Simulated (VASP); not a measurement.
# Si3N4 (P31c) in VASP: notebook

The runs below take Si3N4 through electric field gradients, with PBE, r2SCAN.

Everything below comes from runs of VASP 6.6.1. Logs are shortened: lines on timing, memory, paths and dates and some standing lists are left out, and cuts for length are marked.

## Step 1: The cell of the first run

Symmetry: P31c, No. 159, trigonal system. The conventional cell has a = 7.785 Å, b = 7.785 Å, c = 5.643 Å, α = 90.00°, β = 90.00°, γ = 120.00°. Within 2.2 Å of Si (site symmetry 1) lie 4 N at 1.66 to 1.88 Å. Si (site symmetry 1) has 4 N at 1.64 to 1.81 Å within 2.2 Å. Within 2.2 Å of N (site symmetry 3) lie 3 Si at 1.64 Å. Within 2.3 Å of N (site symmetry 3) lie 3 Si at 1.75 Å. Within 2.2 Å of N (site symmetry 1) lie 3 Si at 1.66 to 1.78 Å. Within 2.3 Å of N (site symmetry 1) lie 3 Si at 1.74 to 1.88 Å.

## Step 2: Electric field gradients, PBE

The input, INCAR:

```
SYSTEM = Si3N4
PREC = Accurate
ENCUT = 520
EDIFF = 1E-8
ISMEAR = -1
SIGMA = 0.02
LREAL = Auto
LASPH = .TRUE.
NELM = 100
ALGO = Normal
ISIF = 2
LWAVE = .FALSE.
LCHARG = .FALSE.
GGA = PE
LEFG = .TRUE.
NBANDS = 84
```

The input, KPOINTS:

```
Automatic mesh
0
G
  4 4 5
  0 0 0
```

The input, POSCAR:

```
Si3N4
1.0
    7.7853000000      0.0000000000      0.0000000000
   -3.8926500000      6.7422675761      0.0000000000
    0.0000000000      0.0000000000      5.6431000000
Si N
12 16
Direct
    0.0806000000      0.5005000000      0.6775000000
    0.4995000000      0.5801000000      0.6775000000
    0.4199000000      0.9194000000      0.6775000000
    0.5005000000      0.0806000000      0.1775000000
    0.5801000000      0.4995000000      0.1775000000
    0.9194000000      0.4199000000      0.1775000000
    0.2386000000      0.1547000000      0.4642000000
    0.8453000000      0.0839000000      0.4642000000
    0.9161000000      0.7614000000      0.4642000000
    0.1547000000      0.2386000000      0.9642000000
    0.0839000000      0.8453000000      0.9642000000
    0.7614000000      0.9161000000      0.9642000000
    0.0000000000      0.0000000000      0.5000000000
    0.0000000000      0.0000000000      0.0000000000
    0.3333333333      0.6666666667      0.6331000000
    0.6666666667      0.3333333333      0.1331000000
    0.6531000000      0.6110000000      0.4570000000
    0.3890000000      0.0421000000      0.4570000000
    0.9579000000      0.3469000000      0.4570000000
    0.6110000000      0.6531000000      0.9570000000
    0.0421000000      0.3890000000      0.9570000000
    0.3469000000      0.9579000000      0.9570000000
    0.3184000000      0.3088000000      0.7275000000
    0.6912000000      0.0096000000      0.7275000000
    0.9904000000      0.6816000000      0.7275000000
    0.3088000000      0.3184000000      0.2275000000
    0.0096000000      0.6912000000      0.2275000000
    0.6816000000      0.9904000000      0.2275000000
```

Potentials or basis: VASP PAW PBE potentials, release 64 (Si, N).

Run with:

```console
cat potpaw_PBE.64/Si/POTCAR potpaw_PBE.64/N/POTCAR > POTCAR
mpirun -np 1 vasp_std > vasp.out
```

OUTCAR:

```text
SYSTEM = Si3N4
   PREC = Accurate
   ENCUT = 520
   EDIFF = 1E-8
   ISMEAR = -1
   LREAL = Auto
   LASPH = .TRUE.
   NELM = 100
   ISIF = 2
   GGA = PE

 ion  position               nearest neighbor table
   1  0.081  0.501  0.678-  19 1.66  15 1.75  21 1.75  25 1.88  10 2.88   2 3.00   3 3.00   6 3.02
                             6 3.02   8 3.06  11 3.12   9 3.13
   2  0.499  0.580  0.678-  17 1.66  15 1.75  20 1.75  23 1.88  12 2.88   1 3.00   3 3.00   5 3.02
                             5 3.02   9 3.06  10 3.12   7 3.13
   3  0.420  0.919  0.678-  18 1.66  15 1.75  22 1.75  24 1.88  11 2.88   2 3.00   1 3.00   4 3.02
                             4 3.02   7 3.06  12 3.12   8 3.13
   4  0.501  0.081  0.178-  22 1.66  16 1.75  18 1.75  28 1.88   7 2.88   6 3.00   5 3.00   3 3.02
                             3 3.02  11 3.06   8 3.12  12 3.13
   5  0.580  0.499  0.178-  20 1.66  16 1.75  17 1.75  26 1.88   9 2.88   6 3.00   4 3.00   2 3.02
                             2 3.02  12 3.06   7 3.12  10 3.13
   6  0.919  0.420  0.178-  21 1.66  16 1.75  19 1.75  27 1.88   8 2.88   5 3.00   4 3.00   1 3.02
                             1 3.02  10 3.06   9 3.12  11 3.13
   7  0.239  0.155  0.464-  13 1.64  26 1.74  18 1.78  23 1.81   8 2.83   9 2.83   4 2.88  10 3.04
                            10 3.04   3 3.06   5 3.12   2 3.13
   8  0.845  0.084  0.464-  13 1.64  28 1.74  19 1.78  24 1.81   7 2.83   9 2.83   6 2.88  12 3.04
                            12 3.04   1 3.06   4 3.12   3 3.13
   9  0.916  0.761  0.464-  13 1.64  27 1.74  17 1.78  25 1.81   8 2.83   7 2.83   5 2.88  11 3.04
[... 9 lines left out ...]
  15  0.333  0.667  0.633-   3 1.75   1 1.75   2 1.75
  16  0.667  0.333  0.133-   6 1.75   4 1.75   5 1.75
  17  0.653  0.611  0.457-   2 1.66   5 1.75   9 1.78
  18  0.389  0.042  0.457-   3 1.66   4 1.75   7 1.78
[... 8 lines left out ...]
  27  0.010  0.691  0.227-   9 1.74  11 1.81   6 1.88
  28  0.682  0.990  0.227-   8 1.74  12 1.81   4 1.88

  LATTYP: Found a hexagonal cell.
 ALAT       =     7.7853000000
 C/A-ratio  =     0.7248404044

  Lattice vectors:

 A1 = (   7.7853000000,   0.0000000000,   0.0000000000)
 A2 = (  -3.8926500000,   6.7422675761,   0.0000000000)
 A3 = (   0.0000000000,   0.0000000000,   5.6431000000)

Analysis of symmetry for initial positions (statically):
=====================================================================
 Subroutine PRICEL returns:
 Original cell was already a primitive cell.

 Routine SETGRP: Setting up the symmetry group for a
 hexagonal supercell.

 Subroutine GETGRP returns: Found  6 space group operations
 (whereof  3 operations were pure point group operations)
 out of a pool of 24 trial point group operations.

The static configuration has the point symmetry C_3 .
 The point group associated with its full space group is C_3v.

Analysis of symmetry for dynamics (positions and initial velocities):
=====================================================================
 Subroutine PRICEL returns:
 Original cell was already a primitive cell.

 Routine SETGRP: Setting up the symmetry group for a
 hexagonal supercell.

 Subroutine GETGRP returns: Found  6 space group operations
 (whereof  3 operations were pure point group operations)
 out of a pool of 24 trial point group operations.

The dynamic configuration has the point symmetry C_3 .
 The point group associated with its full space group is C_3v.

 Subroutine INISYM returns: Found  6 space group operations
 (whereof  3 operations are pure point group operations),
 and found     1 'primitive' translations

----------------------------------------------------------------------------------------

                                     Primitive cell

  volume of cell :     296.2096

  direct lattice vectors                    reciprocal lattice vectors
     7.785300000  0.000000000  0.000000000     0.128447202  0.074159027  0.000000000
    -3.892650000  6.742267576  0.000000000     0.000000000  0.148318053  0.000000000
     0.000000000  0.000000000  5.643100000     0.000000000  0.000000000  0.177207563

  length of vectors
[... 131 lines left out ...]
   POTIM  = 0.5000    time-step for ionic-motion
   TEBEG  =    0.0;   TEEND  =   0.0 temperature during run
   PSTRESS=    0.0 pullay stress
   NELECT =     128.0000    total number of electrons
   NUPDOWN=      -1.0000    fix difference up-down
   EMIN   =  10.00;   EMAX   =-10.00  energy-range for DOS
   EFERMI =   0.00;   METHOD = LEGACY
   ISMEAR =    -1;   SIGMA  =   0.02  broadening in eV -4-tet -1-fermi 0-gaus
   EFERMI_NEDOS =   21; number of points for ismear=-14 and -15
   IALGO  =     38    algorithm
   IMIX   =      4    mixing-type and parameters
     AMIX     =   0.40;   BMIX     =  1.00
     AMIX_MAG =   1.60;   BMIX_MAG =  1.00
  volume/ion in A,a.u.               =      10.58        71.39
  Fermi-wavevector in a.u.,A,eV,Ry     =   1.237690  2.338894 20.842437  1.531876
  Thomas-Fermi vector in A             =   2.372246
   LORBIT       =      0    0 simple, 1 ext, 2 COOP (PROOUT), +10 PAW based schemes
   GGA     = PE    functional components
   LHFCALC =     F    Hartree Fock is set to
   AEXX    =    0.0000 exact exchange contribution
   IVDW    =     0    specifies the selected vdW correction
   LEPSILON=     F    determine dielectric tensor
   LRPA    =     F    only Hartree local field effects (RPA)
 non-spin polarized calculation
  energy-cutoff  :      520.00
  volume of cell :      296.21
 maximum number of plane-waves:      8007
 NGX is ok and might be reduce to    60
   NGX = 29   NGY = 29   NGZ = 21

 number of electron     127.9999994 magnetization

 Free energy of the ion-electron system (eV)
  ---------------------------------------------------
  ext. energy  EPLUGINS =         0.00000000
  ---------------------------------------------------
  free energy    TOTEN  =      -225.48887798 eV

  energy without entropy =     -225.48887798  energy(sigma->0) =     -225.48887798

 E-fermi :   6.6874     XC(G=0): -10.7388

 val. band max:        6.2351441077   @ k =   0.0000   0.0000   0.0000
 cond. band min:      10.3910338682   @ k =   0.0000   0.0000   0.0000
 fundamental gap:      4.1558897605
 Fermi energy:         6.6873846440

 k-point     1 :       0.0000    0.0000    0.0000
  band No.  band energies     occupation
      1     -12.0965      2.00000
      2     -10.6545      2.00000
      3     -10.4283      2.00000
      4      -9.9488      2.00000
      5      -9.9488      2.00000
      6      -9.3918      2.00000
[... 1095 lines left out ...]
     75      12.9384      0.00000
     76      13.2626      0.00000
 [bands above 76 left out]

------------------------ aborting loop because EDIFF is reached ----------------------------------------

  FORCE on cell =-STRESS in cart. coord.  units (eV):
  Direction    XX          YY          ZZ          XY          YZ          ZX
  --------------------------------------------------------------------------------------
  -------------------------------------------------------------------------------------
  Total        5.4448178      5.4448178      6.1413454      0.0000000      0.0000000      0.0000000
  in kB       29.4506476     29.4506476     33.2181182      0.0000000      0.0000000      0.0000000
  external PRESSURE =      30.7064711 kB  Pullay stress =       0.0000000 kB

 VOLUME and BASIS-vectors are now :
 -----------------------------------------------------------------------------
  energy-cutoff  :      520.00
  volume of cell :      296.21
      direct lattice vectors                 reciprocal lattice vectors
     7.785300000  0.000000000  0.000000000     0.128447202  0.074159027  0.000000000
    -3.892650000  6.742267576  0.000000000     0.000000000  0.148318053  0.000000000
     0.000000000  0.000000000  5.643100000     0.000000000  0.000000000  0.177207563

 POSITION                                       TOTAL-FORCE (eV/Angst)
 -----------------------------------------------------------------------------------
     -1.32078      3.37450      3.82320        -0.922246      3.083859      1.638720
      1.63063      3.91119      3.82320        -2.209577     -2.340618      1.638720
     -0.30985      6.19884      3.82320         3.131823     -0.743241      1.638720
      3.58280      0.54343      1.00165         3.131823      0.743241      1.638720
      2.57187      3.36776      1.00165        -0.922246     -3.083859      1.638720
      5.52328      2.83108      1.00165        -2.209577      2.340618      1.638720
[... 20 lines left out ...]
     -2.61586      4.66026      1.28381        -0.716393     -0.403412     -1.245319
      1.45118      6.67754      1.28381         0.008832      0.822120     -1.245319
 -----------------------------------------------------------------------------------
    total drift:                                0.000002      0.000003     -0.000834

  FREE ENERGIE OF THE ION-ELECTRON SYSTEM (eV)
  ---------------------------------------------------
  free  energy   TOTEN  =      -225.4888779829 eV

  energy  without entropy=     -225.4888779829  energy(sigma->0) =     -225.48887798

 Electric field gradients (V/A^2)
---------------------------------------------------------------------
 ion       V_xx      V_yy      V_zz      V_xy      V_xz      V_yz
---------------------------------------------------------------------
   1      24.976    -2.382   -22.594   -36.132    -6.213   -20.217
   2     -26.834    49.428   -22.594     6.220    20.615     4.729
   3      35.749   -13.155   -22.594    29.912   -14.403    15.489
   4      35.749   -13.155   -22.594   -29.912   -14.403   -15.489
   5      24.976    -2.382   -22.594    36.132    -6.213    20.218
   6     -26.834    49.428   -22.594    -6.220    20.615    -4.728
[... 20 lines left out ...]
  27     -23.199    18.735     4.464   -20.154   -21.811    -4.578
  28      25.706   -30.170     4.464    -8.082     6.941    21.178
---------------------------------------------------------------------

 Electric field gradients after diagonalization (V/A^2)
 (convention: |V_zz| > |V_xx| > |V_yy|)
----------------------------------------------------------------------
 ion       V_xx      V_yy      V_zz     asymmetry (V_yy - V_xx)/ V_zz
----------------------------------------------------------------------
   1     -45.460    -5.071    50.531       0.799
   2     -45.460    -5.071    50.531       0.799
   3     -45.460    -5.071    50.531       0.799
   4     -45.460    -5.071    50.531       0.799
   5     -45.460    -5.071    50.531       0.799
   6     -45.460    -5.071    50.531       0.799
[... 20 lines left out ...]
  27      27.849    13.928   -41.777       0.333
  28      27.849    13.929   -41.778       0.333
----------------------------------------------------------------------

           NMR quadrupolar parameters

 Cq : quadrupolar parameter    Cq=e*Q*V_zz/h
 eta: asymmetry parameters     (V_yy - V_xx)/ V_zz
 Q  : nuclear electric quadrupole moment in mb (millibarn)
----------------------------------------------------------------------
 ion       Cq(MHz)       eta       Q (mb)
----------------------------------------------------------------------
   1       0.122       0.799       1.000
   2       0.122       0.799       1.000
   3       0.122       0.799       1.000
   4       0.122       0.799       1.000
   5       0.122       0.799       1.000
   6       0.122       0.799       1.000
[... 20 lines left out ...]
  27      -0.101       0.333       1.000
  28      -0.101       0.333       1.000
----------------------------------------------------------------------
```

It took 5.2 min on 1 thread of Intel Xeon 6975P-C (Granite Rapids), shared host; peak memory 0.48 GiB.

Results:

* Free energy: -225.4889 eV
* Pressure: 3.1 GPa
* Largest force: 5.595 eV/Å
* Band gap on the k mesh: 4.16 eV
* Largest electric field gradient by atom: Si +50.5, -31.4 (each value once); N -32.4, -45.4, -41.8 (each value once) V/Å²

Forces in eV/Å, atoms in the order of the input:
```
Si  -0.922  3.084  1.639
Si  -2.210 -2.341  1.639
Si   3.132 -0.743  1.639
Si   3.132  0.743  1.639
Si  -0.922 -3.084  1.639
Si  -2.210  2.341  1.639
Si   3.536  4.141  1.286
Si  -5.354  0.992  1.286
Si   1.818 -5.133  1.286
Si   1.818  5.133  1.286
Si   3.536 -4.141  1.286
Si  -5.354 -0.992  1.286
N    0.000  0.000 -0.432
N    0.000  0.000 -0.432
N    0.000  0.000 -0.016
N    0.000  0.000 -0.016
N    1.640  1.147 -1.530
N   -1.813  0.847 -1.530
N    0.173 -1.994 -1.530
N    0.173  1.994 -1.530
N    1.640 -1.147 -1.530
N   -1.813 -0.847 -1.530
N   -0.716  0.403 -1.245
N    0.009 -0.822 -1.245
N    0.708  0.419 -1.245
N    0.708 -0.419 -1.245
N   -0.716 -0.403 -1.245
N    0.009  0.822 -1.245
```

Levels at points of the mesh, in eV from the valence-band top:
| k point | band 62 | band 63 | band 64 | band 65 | band 66 | band 67 |
| --- | --- | --- | --- | --- | --- | --- |
| (0.00, 0.00, 0.00) | -0.27 | -0.27 | 0.00 | 4.16 | 4.16 | 4.62 |
| (0.50, 0.00, 0.00) | -0.20 | -0.17 | -0.08 | 4.44 | 5.02 | 5.40 |

Electric field gradients, principal values (V/Å²):
| atom | least | middle | greatest (by size) |
| --- | --- | --- | --- |
| 1 Si | -5.071 | -45.460 | 50.531 |
| 2 Si | -5.071 | -45.460 | 50.531 |
| 3 Si | -5.071 | -45.460 | 50.531 |
| 4 Si | -5.071 | -45.460 | 50.531 |
| 5 Si | -5.071 | -45.460 | 50.531 |
| 6 Si | -5.071 | -45.460 | 50.531 |
| 7 Si | 6.862 | 24.567 | -31.429 |
| 8 Si | 6.862 | 24.567 | -31.429 |
| 9 Si | 6.862 | 24.567 | -31.429 |
| 10 Si | 6.862 | 24.567 | -31.429 |
| 11 Si | 6.862 | 24.567 | -31.429 |
| 12 Si | 6.862 | 24.567 | -31.429 |
| 13 N | 16.177 | 16.178 | -32.355 |
| 14 N | 16.177 | 16.178 | -32.355 |
| 15 N | 22.715 | 22.717 | -45.432 |
| 16 N | 22.715 | 22.717 | -45.432 |
| 17 N | 21.452 | 23.981 | -45.433 |
| 18 N | 21.453 | 23.981 | -45.434 |
| 19 N | 21.452 | 23.981 | -45.433 |
| 20 N | 21.452 | 23.981 | -45.433 |
| 21 N | 21.453 | 23.981 | -45.434 |
| 22 N | 21.452 | 23.981 | -45.433 |
| 23 N | 13.929 | 27.848 | -41.777 |
| 24 N | 13.928 | 27.849 | -41.777 |
| 25 N | 13.929 | 27.849 | -41.778 |
| 26 N | 13.929 | 27.848 | -41.777 |
| 27 N | 13.928 | 27.849 | -41.777 |
| 28 N | 13.929 | 27.849 | -41.778 |

Caveat: the cell stands under pressure; without QUAD_EFG the Cq values of the log hold for a quadrupole moment of 1 mb, not for the nuclei; an odd mesh through Γ misses points on the zone boundary, where band edges can lie; forces of over 1 eV/Å act on the atoms, so gaps and moduli don't describe the material at rest.

(Part 1 of 2 ends here.)
